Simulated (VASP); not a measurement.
# Sn (Fd-3m) in VASP: relaxation of cell and atoms with LDA

Aim: the relaxation of cell and atoms of Sn with LDA.

Everything below comes from runs of VASP 6.6.1. Logs are shortened: lines on timing, memory, paths and dates and some standing lists are left out, and cuts for length are marked.

## (1) The cell of the first run

Symmetry: Fd-3m, No. 227, cubic system. The conventional cell has a = 6.467 Å, b = 6.467 Å, c = 6.467 Å, α = 90.00°, β = 90.00°, γ = 90.00°. Sn (site symmetry -43m) has 4 Sn at 2.80 Å within 3.7 Å.

This isn't the form of Sn at room conditions, which is tetragonal (white tin).

## (2) Relaxation of cell and atoms, LDA

INCAR

```
PREC = Accurate
ENCUT = 500
EDIFF = 1E-7
ISMEAR = 0
SIGMA = 0.1
LREAL = F
LASPH = T
NELM = 120
ALGO = Normal
ISIF = 3
LWAVE = F
LCHARG = F
GGA = CA
IBRION = 2
NSW = 50
EDIFFG = -0.03
GGA_COMPAT = F
NELMIN = 4
```

KPOINTS

```
regular mesh
0
Gamma
  7 7 7
```

POSCAR

```
Sn
1.0
    4.5726370000      0.0000000000      0.0000000000
    2.2863185000      3.9600198043      0.0000000000
    2.2863185000      1.3200066014      3.7335424763
Sn
2
Direct
    0.0000000000      0.0000000000      0.0000000000
    0.2500000000      0.2500000000      0.2500000000
```

Potentials or basis: VASP PAW LDA potentials, release 64 (Sn_d).

Command:

```bash
> cat potpaw_LDA.64/Sn_d/POTCAR > POTCAR
> mpirun -np 1 vasp_std > vasp.out
```

OUTCAR:

```text
PREC = Accurate
   ENCUT = 500
   EDIFF = 1E-7
   ISMEAR = 0
   LREAL = F
   LASPH = T
   NELM = 120
   ISIF = 3
   GGA = CA
   IBRION = 2
   NSW = 50
   EDIFFG = -0.03
   NELMIN = 4

 ion  position               nearest neighbor table
   1  0.000  0.000  0.000-   2 2.80   2 2.80   2 2.80   2 2.80
   2  0.250  0.250  0.250-   1 2.80   1 2.80   1 2.80   1 2.80

  LATTYP: Found a face centered cubic cell.
 ALAT       =     6.4666852612

  Lattice vectors:

 A1 = (   4.5726370000,   0.0000000000,   0.0000000000)
 A2 = (   2.2863185000,   3.9600198043,   0.0000000000)
 A3 = (   2.2863185000,   1.3200066014,   3.7335424763)

Analysis of symmetry for initial positions (statically):
=====================================================================
 Subroutine PRICEL returns:
 Original cell was already a primitive cell.

 Routine SETGRP: Setting up the symmetry group for a
 face centered cubic supercell.

 Subroutine GETGRP returns: Found 48 space group operations
 (whereof 24 operations were pure point group operations)
 out of a pool of 48 trial point group operations.

The static configuration has the point symmetry T_d .
 The point group associated with its full space group is O_h .

Analysis of symmetry for dynamics (positions and initial velocities):
=====================================================================
 Subroutine PRICEL returns:
 Original cell was already a primitive cell.

 Routine SETGRP: Setting up the symmetry group for a
 face centered cubic supercell.

 Subroutine GETGRP returns: Found 48 space group operations
 (whereof 24 operations were pure point group operations)
 out of a pool of 48 trial point group operations.

The dynamic configuration has the point symmetry T_d .
 The point group associated with its full space group is O_h .

 Subroutine INISYM returns: Found 48 space group operations
[... 145 lines left out ...]

  FORCE on cell =-STRESS in cart. coord.  units (eV):
  Direction    XX          YY          ZZ          XY          YZ          ZX
  --------------------------------------------------------------------------------------
  -------------------------------------------------------------------------------------
  Total        0.0634296      0.0634296      0.0634296      0.0000000     -0.0000000      0.0000000
  in kB        1.5032016      1.5032016      1.5032016      0.0000000     -0.0000000      0.0000000
  external PRESSURE =       1.5032016 kB  Pullay stress =       0.0000000 kB

 VOLUME and BASIS-vectors are now :
 -----------------------------------------------------------------------------
  energy-cutoff  :      500.00
  volume of cell :       67.61
      direct lattice vectors                 reciprocal lattice vectors
     4.572637000  0.000000000  0.000000000     0.218692190 -0.126261995 -0.089280713
     2.286318500  3.960019804  0.000000000     0.000000000  0.252523990 -0.089280713
     2.286318500  1.320006601  3.733542476     0.000000000  0.000000000  0.267842138

 POSITION                                       TOTAL-FORCE (eV/Angst)
 -----------------------------------------------------------------------------------
      0.00000      0.00000      0.00000         0.000000      0.000000     -0.000000
      2.28632      1.32001      0.93339        -0.000000     -0.000000      0.000000
 -----------------------------------------------------------------------------------
    total drift:                                0.000000      0.000000      0.000000

  FREE ENERGIE OF THE ION-ELECTRON SYSTEM (eV)
  ---------------------------------------------------
  free  energy   TOTEN  =        -8.9251293828 eV

  energy  without entropy=       -8.9239242656  energy(sigma->0) =       -8.92452682

--------------------------------------- Ionic step        2  -------------------------------------------

 number of electron      28.0000006 magnetization

 Free energy of the ion-electron system (eV)
  ---------------------------------------------------
  ext. energy  EPLUGINS =         0.00000000
  ---------------------------------------------------
  free energy    TOTEN  =        -8.92524022 eV

  energy without entropy =       -8.92397680  energy(sigma->0) =       -8.92460851

 E-fermi :   5.3327     XC(G=0):  -9.2183

 val. band max:        5.1657681685   @ k =   0.1429   0.0000   0.0000
 cond. band min:       5.3766744229   @ k =   0.4286   0.0000   0.0000
 fundamental gap:      0.2109062543
 Fermi energy:         5.3326884847

 k-point     1 :       0.0000    0.0000    0.0000
  band No.  band energies     occupation
      1     -16.1901      2.00000
      2     -16.1901      2.00000
      3     -16.1901      2.00000
      4     -16.1279      2.00000
      5     -16.1279      2.00000
      6     -15.8106      2.00000
[... 397 lines left out ...]
      5     -15.9904      2.00000
      6     -15.9573      2.00000
[... 10 lines left out ...]
     17       9.9317      0.00000
     18       9.9563      0.00000

------------------------ aborting loop because EDIFF is reached ----------------------------------------

  FORCE on cell =-STRESS in cart. coord.  units (eV):
  Direction    XX          YY          ZZ          XY          YZ          ZX
  --------------------------------------------------------------------------------------
  -------------------------------------------------------------------------------------
  Total       -0.0210209     -0.0210209     -0.0210209     -0.0000000      0.0000000      0.0000000
  in kB       -0.4958890     -0.4958890     -0.4958890     -0.0000000      0.0000000      0.0000000
  external PRESSURE =      -0.4958890 kB  Pullay stress =       0.0000000 kB

 VOLUME and BASIS-vectors are now :
 -----------------------------------------------------------------------------
  energy-cutoff  :      500.00
  volume of cell :       67.92
      direct lattice vectors                 reciprocal lattice vectors
     4.579633160  0.000000000  0.000000000     0.218358101 -0.126069108 -0.089144321
     2.289816580  3.966078657 -0.000000000     0.000000000  0.252138217 -0.089144321
     2.289816580  1.322026219  3.739254817    -0.000000000  0.000000000  0.267432964

 POSITION                                       TOTAL-FORCE (eV/Angst)
 -----------------------------------------------------------------------------------
      2.28982      1.32203      3.73925        -0.000000     -0.000000     -0.000000
      2.28982      1.32203      0.93481         0.000000      0.000000      0.000000
 -----------------------------------------------------------------------------------
    total drift:                                0.000000      0.000000      0.000000

  FREE ENERGIE OF THE ION-ELECTRON SYSTEM (eV)
  ---------------------------------------------------
  free  energy   TOTEN  =        -8.9252402225 eV

  energy  without entropy=       -8.9239767989  energy(sigma->0) =       -8.92460851

 reached required accuracy - stopping structural energy minimisation
```

CONTCAR:

```text
Sn
   1.00000000000000
     4.5796331604548621    0.0000000000000000    0.0000000000000000
     2.2898165802274311    3.9660786569829329   -0.0000000000000541
     2.2898165802274311    1.3220262189608756    3.7392548173908899
  Sn
     2
Direct
     0.0000000000000000    0.0000000000000000    1.0000000000000000
     0.2500000000000000    0.2500000000000000    0.2500000000000000

  0.00000000E+00  0.00000000E+00  0.00000000E+00
  0.00000000E+00  0.00000000E+00  0.00000000E+00
```

Wall time 65 s (1 thread of Intel Xeon 8481C, shared host); peak memory 0.18 GiB.

What came out:

| Item | Value |
| --- | --- |
| Free energy | -8.9252 eV |
| Relaxed volume | 33.96 Å³/atom |
| Relaxed cell | a = 4.580 Å, b = 4.580 Å, c = 4.580 Å, α = 60.00°, β = 60.00°, γ = 60.00° |
| Space group after relaxing (to 0.1 Å) | Fd-3m (No. 227) |
| Energy gained by relaxing | 0.1 meV/atom |
| Ionic steps | 2 |
| Pressure after relaxing | 0.0 GPa |
| Band gap on the k mesh | zero (bands 14 and 15 overlap by 0.14 eV) |

Step by step:
| step | energy change (eV) | largest force (eV/Å) | pressure (GPa) | volume (Å³) |
| --- | --- | --- | --- | --- |
| 1 | 0.0000 | 0.0000 | 0.15 | 67.61 |
| 2 | -0.0001 | 0.0000 | -0.05 | 67.92 |

Final structure:
```
CELL_PARAMETERS angstrom
4.57963 0.00000 0.00000
2.28982 3.96608 0.00000
2.28982 1.32203 3.73925
ATOMIC_POSITIONS crystal
Sn 0.00000 0.00000 0.00000
Sn 0.25000 0.25000 0.25000
```

Levels at points of the mesh, in eV from the Fermi level:
| k point | band 12 | band 13 | band 14 | band 15 | band 16 | band 17 |
| --- | --- | --- | --- | --- | --- | --- |
| (0.00, 0.00, 0.00) | -0.65 | 0.19 | 0.19 | 0.19 | 2.25 | 2.25 |

Caveat: spin-orbit coupling is left out, which moves the levels of the heavy elements.

The gap in the log of VASP goes by the Fermi energy; the results here count the filled bands.